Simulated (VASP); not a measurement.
A run of VASP 6.6.1 is set up as follows.

The input POSCAR:

```
OsIF
1.0
    3.7703200704      0.0000000000      0.0000000000
   -1.8851600352      3.2651929614      0.0000000000
    0.0000000000      0.0000000000     29.5274035552
Os F I
1 1 1
Direct
    0.0000000000      0.0000000000      0.3078526669
    0.3333333333      0.6666666667      0.3413672788
    0.6666666667      0.3333333333      0.2651848698
```

The input INCAR.step1:

```
  ALGO = Normal
  DIPOL = 0.5 0.5 0.305
  EDIFF = 1E-4
  ENCUT = 520
  GGA = PE
  IDIPOL = 3
  ISMEAR = 0
  LASPH = T
  LCHARG = F
  LDIPOL = T
  LREAL = F
  LWAVE = T
  NBANDS = 18
  NELM = 80
  PREC = Accurate
  SIGMA = 0.01
```

INCAR.step2

```
  ALGO = Normal
  DIPOL = 0.5 0.5 0.305
  EDIFF = 1E-6
  ENCUT = 520
  IDIPOL = 3
  ISIF = 2
  ISMEAR = 0
  ISTART = 1
  LASPH = T
  LCHARG = F
  LDIPOL = T
  LMIXTAU = T
  LREAL = F
  LWAVE = F
  METAGGA = R2SCAN
  NBANDS = 18
  NELM = 80
  PREC = Accurate
  SIGMA = 0.01
```

File KPOINTS:

```
k-points
0
Gamma
  12 12 1
```

Potentials or basis: VASP PAW PBE potentials, release 64 (Os, F, I).

Launch:

```bash
$ cat potpaw_PBE.64/Os/POTCAR potpaw_PBE.64/F/POTCAR potpaw_PBE.64/I/POTCAR > POTCAR
$ cp INCAR.step1 INCAR
$ mpirun -np 1 vasp_std > vasp.out
$ cp INCAR.step2 INCAR
$ mpirun -np 1 vasp_std > vasp.out
```

(1) Predict the largest force.

(2) Estimate the band gap on the k mesh.

Results:

(1) 0.028 eV/Å.

(2) 1.67 eV, indirect (least direct gap 1.91 eV).

Caveat: the PAW data sets were made with another functional, which shifts forces and pressure a little; spin-orbit coupling is left out, which moves the levels of the heavy elements.

A run of the r2SCAN single point behind this (3 atoms in its input) took 13 min of wall time on one MPI rank of Intel Xeon Platinum 8259CL (Skylake/Cascade Lake). The host was shared, so the time is rough.
